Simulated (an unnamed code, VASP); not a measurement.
Si4C in VASP and in the unnamed code

INCAR

```
PREC = Accurate
ENCUT = 520
EDIFF = 1E-7
ISMEAR = 0
SIGMA = 0.1
LREAL = False
LASPH = True
NELM = 150
ALGO = Normal
ISIF = 2
LWAVE = False
LCHARG = False
ISPIN = 2
MAGMOM = 0 0 0 0 1
LORBIT = 11
GGA = PE
NBANDS = 22
```

KPOINTS

```
regular mesh
0
Gamma
  6 6 6
```

The input POSCAR:

```
Si4C
1.0
    5.1617733572      0.0000000000      0.0000000000
   -2.5808866786      4.4702268559      0.0000000000
    0.0000000000      0.0000000000      3.5193553184
Si C
4 1
Direct
    0.0000000000      0.0000000000      0.0000000000
    0.5000000000      0.0000000000      0.0000000000
    0.0000000000      0.5000000000      0.0000000000
    0.5000000000      0.5000000000      0.0000000000
    0.0000000000      0.0000000000      0.5000000000
```

Input for the unnamed code:

```yaml
crystal:
  lattice:
    - [5.1617733572, 0.0, 0.0]
    - [-2.5808866786, 4.4702268559, 0.0]
    - [0.0, 0.0, 3.5193553184]
  atoms:
    - { symbol: Si, position: [0.0, 0.0, 0.0] }
    - { symbol: Si, position: [0.5, 0.0, 0.0] }
    - { symbol: Si, position: [0.0, 0.5, 0.0] }
    - { symbol: Si, position: [0.5, 0.5, 0.0] }
    - { symbol: C, position: [0.0, 0.0, 0.5], spin: 1.0 }
basis:
  ecutwfc: 420
kpoints:
  mp_grid: { grid: [6, 6, 6] }
hamiltonian:
  xc: pbe
scf:
  occupations: { method: gaussian, width: 0.1 }
  lower_state_search: "off"
output:
  forces: true
  stress: true
  eigenvalues: true
  populations: true
magnetization:
  spin_polarized: true
```

Alike in both runs: task single point; functional PBE; k mesh 6 × 6 × 6; occupations gaussian, width 0.1 eV; collinear spin.

```csv
,VASP,unnamed code
version,VASP 6.6.1,unnamed code
potentials or method,"VASP PAW PBE potentials, release 64 (Si, C)","scalar-relativistic, plane waves, PAW"
plane-wave cutoff (eV),520,420
valence electrons in the cell,20,20
```

The unnamed code gave:

| Quantity | Value |
| --- | --- |
| gap on the k mesh at the Fermi level (eV) | none |
| pressure (GPa) | 0.1 |
| traceless stress, the component that is largest in VASP (GPa) | -0.14 |
| net moment per atom (μB) | 0.00 |

Task: What did VASP give for the same quantities?

Result: gap on the k mesh at the Fermi level (eV): none; pressure (GPa): 0.1; traceless stress, the component that is largest in VASP (GPa): -0.15; net moment per atom (μB): 0.00.

A gap of «none» marks a metal or a gap that the smearing closes. The functional is the same, so the differences come from potentials, cutoffs and numerics. The unnamed code's warnings: seeded moment not kept.

How long it took:

|  | VASP | unnamed code |
| --- | --- | --- |
| wall time | not given | 17 s |
| run on | 1 core | 1 thread |
| processor | Intel Xeon Platinum 8259CL (Skylake/Cascade Lake) | AMD EPYC (Zen 3) |
| launch command | `mpirun -np 1 vasp_std > vasp.out` | `dft run input.yaml --threads 1 --pin off --max-ram 2560MiB --backend cpu --events-out ev --progress --plain --runs-dir out` |

Each run was timed once on a shared host, so it is rough. A run may also have computed things that aren't shown. The unnamed code was a development build.
